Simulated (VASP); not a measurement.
# Te (P3_121) in VASP: single point with PBE

Aim: the single point of Te with PBE.

All numbers are computed with VASP 6.6.1; they aren't measurements. Logs are shortened: lines on timing, memory, paths and dates and some standing lists are left out, and cuts for length are marked.

## Step 1: The cell of the first run

Symmetry: P3_121, No. 152, trigonal system. Conventional cell: a = 4.544 Å, b = 4.544 Å, c = 5.893 Å, α = 90.00°, β = 90.00°, γ = 120.00°. Te (site symmetry 2) has 6 Te at 2.88 to 3.51 Å within 3.8 Å.

## Step 2: Single point, PBE

File INCAR:

```
ALGO     = Normal         # electronic algorithm
EDIFF    = 1E-6           # SCF threshold, eV
ENCUT    = 500            # plane-wave cutoff, eV
GGA      = PE             # functional
GGA_COMPAT= F            
ISIF     = 2              # what is computed and relaxed
ISMEAR   = 0              # smearing method
LASPH    = T              # aspherical terms in the spheres
LCHARG   = F              # write CHGCAR
LREAL    = F              # projectors in reciprocal space
LWAVE    = F              # write WAVECAR
NBANDS   = 16             # bands
NELM     = 120            # most SCF steps
PREC     = Accurate       # precision mode
SIGMA    = 0.05           # smearing width, eV
```

File KPOINTS:

```
k-points
0
Gamma
  6 6 4
```

File POSCAR:

```
Te
1.0
    4.5437695503      0.0000000000      0.0000000000
   -2.2718847752      3.9350198595      0.0000000000
    0.0000000000      0.0000000000      5.8926931795
Te
3
Direct
    0.2681045764      0.0000000000      0.8333333333
    0.0000000000      0.2681045764      0.1666666667
    0.7318954236      0.7318954236      0.5000000000
```

Potentials or basis: VASP PAW PBE potentials, release 64 (Te).

Command:

```bash
> cat potpaw_PBE.64/Te/POTCAR > POTCAR
> mpirun -np 1 vasp_std > vasp.out
```

OUTCAR:

```text
EDIFF = 1E-6
   ENCUT = 500
   GGA = PE
   ISIF = 2
   ISMEAR = 0
   LASPH = T
   LREAL = F
   NELM = 120
   PREC = Accurate

 ion  position               nearest neighbor table
   1  0.268  0.000  0.833-   3 2.88   2 2.88   3 3.51   3 3.51   2 3.51   2 3.51
   2  0.000  0.268  0.167-   3 2.88   1 2.88   3 3.51   3 3.51   1 3.51   1 3.51
   3  0.732  0.732  0.500-   1 2.88   2 2.88   2 3.51   1 3.51   1 3.51   2 3.51

  LATTYP: Found a hexagonal cell.
 ALAT       =     4.5437695503
 C/A-ratio  =     1.2968732490

  Lattice vectors:

 A1 = (   4.5437695503,   0.0000000000,   0.0000000000)
 A2 = (  -2.2718847752,   3.9350198595,   0.0000000000)
 A3 = (   0.0000000000,   0.0000000000,   5.8926931795)

Analysis of symmetry for initial positions (statically):
=====================================================================
 Subroutine PRICEL returns:
 Original cell was already a primitive cell.

 Routine SETGRP: Setting up the symmetry group for a
 hexagonal supercell.

 Subroutine GETGRP returns: Found  6 space group operations
 (whereof  2 operations were pure point group operations)
 out of a pool of 24 trial point group operations.

The static configuration has the point symmetry C_2 .
 The point group associated with its full space group is D_3 .

Analysis of symmetry for dynamics (positions and initial velocities):
=====================================================================
 Subroutine PRICEL returns:
 Original cell was already a primitive cell.

 Routine SETGRP: Setting up the symmetry group for a
 hexagonal supercell.

 Subroutine GETGRP returns: Found  6 space group operations
 (whereof  2 operations were pure point group operations)
 out of a pool of 24 trial point group operations.

The dynamic configuration has the point symmetry C_2 .
 The point group associated with its full space group is D_3 .

 Subroutine INISYM returns: Found  6 space group operations
 (whereof  2 operations are pure point group operations),
 and found     1 'primitive' translations

----------------------------------------------------------------------------------------

                                     Primitive cell

[... 87 lines left out ...]
   LSORBIT =      F    spin-orbit coupling
   LASPH  =      T    aspherical Exc in radial PAW
   ENCUT  =  500.0 eV  36.75 Ry    6.06 a.u.   8.28  8.28 10.74*2*pi/ulx,y,z
   NELM   =    120;   NELMIN=  2; NELMDL= -5     # of ELM steps
   EDIFF  = 0.1E-05   stopping-criterion for ELM
   LREAL  =      F    real-space projection
   EDIFFG = 0.1E-04   stopping-criterion for IOM
   NSW    =      0    number of steps for IOM
   IBRION =     -1    ionic relax: 0-MD 1-quasi-New 2-CG
   NFREE  =      0    steps in history (QN), initial steepest desc. (CG)
   ISIF   =      2    stress and relaxation
   ISYM   =      2    0-nonsym 1-usesym 2-fastsym
   POTIM  = 0.5000    time-step for ionic-motion
   TEBEG  =    0.0;   TEEND  =   0.0 temperature during run
   PSTRESS=    0.0 pullay stress
   NELECT =      18.0000    total number of electrons
   NUPDOWN=      -1.0000    fix difference up-down
   EMIN   =  10.00;   EMAX   =-10.00  energy-range for DOS
   EFERMI =   0.00;   METHOD = LEGACY
   ISMEAR =     0;   SIGMA  =   0.05  broadening in eV -4-tet -1-fermi 0-gaus
   EFERMI_NEDOS =   21; number of points for ismear=-14 and -15
   IALGO  =     38    algorithm
   IMIX   =      4    mixing-type and parameters
     AMIX     =   0.40;   BMIX     =  1.00
     AMIX_MAG =   1.60;   BMIX_MAG =  1.00
  volume/ion in A,a.u.               =      35.12       237.00
  Fermi-wavevector in a.u.,A,eV,Ry     =   0.908392  1.716612 11.227202  0.825176
  Thomas-Fermi vector in A             =   2.032313
   LORBIT       =      0    0 simple, 1 ext, 2 COOP (PROOUT), +10 PAW based schemes
   GGA     = PE    functional components
   LHFCALC =     F    Hartree Fock is set to
   AEXX    =    0.0000 exact exchange contribution
   IVDW    =     0    specifies the selected vdW correction
   LEPSILON=     F    determine dielectric tensor
   LRPA    =     F    only Hartree local field effects (RPA)
 non-spin polarized calculation
 Gauss-broadening in eV      SIGMA  =   0.05
  energy-cutoff  :      500.00
  volume of cell :      105.36
 maximum number of plane-waves:      2715
 NGX is ok and might be reduce to    36

 number of electron      17.9999999 magnetization

 Free energy of the ion-electron system (eV)
  ---------------------------------------------------
  ext. energy  EPLUGINS =         0.00000000
  ---------------------------------------------------
  free energy    TOTEN  =        -9.42587742 eV

  energy without entropy =       -9.42587722  energy(sigma->0) =       -9.42587732

 E-fermi :   5.6788     XC(G=0):  -8.9131

 val. band max:        5.5291188765   @ k =   0.3333   0.3333   0.5000
 cond. band min:       5.8227778207   @ k =   0.3333   0.3333   0.5000
 fundamental gap:      0.2936589442
 Fermi energy:         5.6787512794

 k-point     1 :       0.0000    0.0000    0.0000
  band No.  band energies     occupation
      1      -7.8665      2.00000
      2      -4.6599      2.00000
      3      -4.6599      2.00000
      4       2.4749      2.00000
      5       2.7699      2.00000
      6       2.7699      2.00000
[... 433 lines left out ...]
      3      -4.4709      2.00000
      4       0.5548      2.00000
      5       0.7157      2.00000
      6       0.7157      2.00000
[... 8 lines left out ...]
     15      12.0541      0.00000
     16      12.4863      0.00000

------------------------ aborting loop because EDIFF is reached ----------------------------------------

  FORCE on cell =-STRESS in cart. coord.  units (eV):
  Direction    XX          YY          ZZ          XY          YZ          ZX
  --------------------------------------------------------------------------------------
  -------------------------------------------------------------------------------------
  Total        0.0698042      0.0698042      0.3236056     -0.0000000     -0.0000000     -0.0000000
  in kB        1.0614884      1.0614884      4.9209569     -0.0000000     -0.0000000     -0.0000000
  external PRESSURE =       2.3479779 kB  Pullay stress =       0.0000000 kB

 VOLUME and BASIS-vectors are now :
 -----------------------------------------------------------------------------
  energy-cutoff  :      500.00
  volume of cell :      105.36
      direct lattice vectors                 reciprocal lattice vectors
     4.543769550  0.000000000  0.000000000     0.220081584  0.127064162  0.000000000
    -2.271884775  3.935019860  0.000000000     0.000000000  0.254128324  0.000000000
     0.000000000  0.000000000  5.892693180     0.000000000  0.000000000  0.169701691

 POSITION                                       TOTAL-FORCE (eV/Angst)
 -----------------------------------------------------------------------------------
      1.21821      0.00000      4.91058         0.010762     -0.000000     -0.000000
     -0.60910      1.05500      0.98212        -0.005381      0.009320      0.000000
      1.66278      2.88002      2.94635        -0.005381     -0.009320     -0.000000
 -----------------------------------------------------------------------------------
    total drift:                               -0.000000      0.000000      0.000000

  FREE ENERGIE OF THE ION-ELECTRON SYSTEM (eV)
  ---------------------------------------------------
  free  energy   TOTEN  =        -9.4258774157 eV

  energy  without entropy=       -9.4258772170  energy(sigma->0) =       -9.42587732
```

OSZICAR:

```text
N       E                     dE             d eps       ncg     rms          rms(c)
DAV:   1     0.701377300275E+02    0.70138E+02   -0.62358E+03   768   0.860E+02
DAV:   2    -0.489079628336E+01   -0.75029E+02   -0.71034E+02  1008   0.131E+02
DAV:   3    -0.936220506870E+01   -0.44714E+01   -0.44556E+01   896   0.358E+01
DAV:   4    -0.944370998644E+01   -0.81505E-01   -0.81494E-01  1216   0.562E+00
DAV:   5    -0.944503072053E+01   -0.13207E-02   -0.13207E-02   944   0.602E-01    0.116E+01
DAV:   6    -0.942877990169E+01    0.16251E-01   -0.17589E-02  1072   0.787E-01    0.737E+00
DAV:   7    -0.942647031602E+01    0.23096E-02   -0.39329E-02   880   0.119E+00    0.297E-01
DAV:   8    -0.942580571331E+01    0.66460E-03   -0.69797E-03   880   0.453E-01    0.151E-01
DAV:   9    -0.942583846778E+01   -0.32754E-04   -0.19766E-04  1136   0.892E-02    0.111E-01
DAV:  10    -0.942588179962E+01   -0.43332E-04   -0.56213E-05   928   0.461E-02    0.199E-02
DAV:  11    -0.942587717398E+01    0.46256E-05   -0.14616E-05   984   0.231E-02    0.104E-02
DAV:  12    -0.942587741568E+01   -0.24170E-06   -0.16589E-06   792   0.757E-03
   1 F= -.94258774E+01 E0= -.94258773E+01  d E =-.198675E-06
```

Run time: 35 s. Hardware: 1 thread of Intel Xeon 8481C, shared host; peak memory 0.24 GiB.

Results:

```
Free energy            : -9.4259 eV
Pressure               : 0.2 GPa
Largest force          : 0.011 eV/Å
Band gap on the k mesh : 0.29 eV
```

Forces on the atoms (eV/Å):
```
Te   0.011  0.000  0.000
Te  -0.005  0.009  0.000
Te  -0.005 -0.009  0.000
```

Caveat: spin-orbit coupling is left out, which moves the levels of the heavy elements.
